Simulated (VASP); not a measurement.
Here is a VASP 6.6.1 calculation.

The input INCAR:

```
  ALGO = Fast
  EDIFF = 1E-7
  ENCUT = 520
  GGA = CA
  ISIF = 2
  ISMEAR = 0
  ISPIN = 2
  LASPH = T
  LCHARG = T
  LELF = T
  LMAXMIX = 4
  LORBIT = 11
  LREAL = F
  LVHAR = T
  LWAVE = F
  MAGMOM = 2 0 0 0
  NBANDS = 29
  NELM = 150
  PREC = Accurate
  SIGMA = 0.05
```

Contents of KPOINTS:

```
k-points
0
Gamma
  7 7 4
```

The input POSCAR:

```
CuAgO2
1.0
    3.0378005600     -1.4044002600      0.0000000000
    3.0378005600      1.4044002600      0.0000000000
   -1.8135303300      0.0000000000      5.5857810300
Cu Ag O
1 1 2
Direct
    0.5000000000      0.5000000000      0.5000000000
    0.0000000000      0.0000000000      0.0000000000
    0.1457000000      0.1457000000      0.6990000000
    0.8543000000      0.8543000000      0.3010000000
```

Potentials or basis: VASP PAW LDA potentials, release 64 (Cu, Ag, O).

Run with:

```console
$ cat potpaw_LDA.64/Cu/POTCAR potpaw_LDA.64/Ag/POTCAR potpaw_LDA.64/O/POTCAR > POTCAR
$ mpirun -np 1 vasp_std > vasp.out
```

Predict the pressure.

-9.4 GPa.

Predict the band gap on the k mesh.

zero (filled and empty bands overlap).

Predict the net moment.

0.00 μB per cell.

Forces in eV/Å, atoms in the order of the input:
```
Cu   0.000  0.000  0.000
Ag   0.000  0.000  0.000
O   -0.426  0.000  0.284
O    0.426  0.000 -0.284
```

Caveat: the cell stands under tension; semilocal functionals often make such compounds metallic where correlation or magnetic order opens a gap, which also shifts bond lengths. With open d or f shells a metallic result of LDA can be an artefact of self-interaction; +U or a hybrid may open a gap.

The LDA single point behind this (4 atoms in its input) needed 2 min of wall time on one MPI rank of Intel Xeon 6975P-C (Granite Rapids). The host was shared with other jobs, which can slow a run.
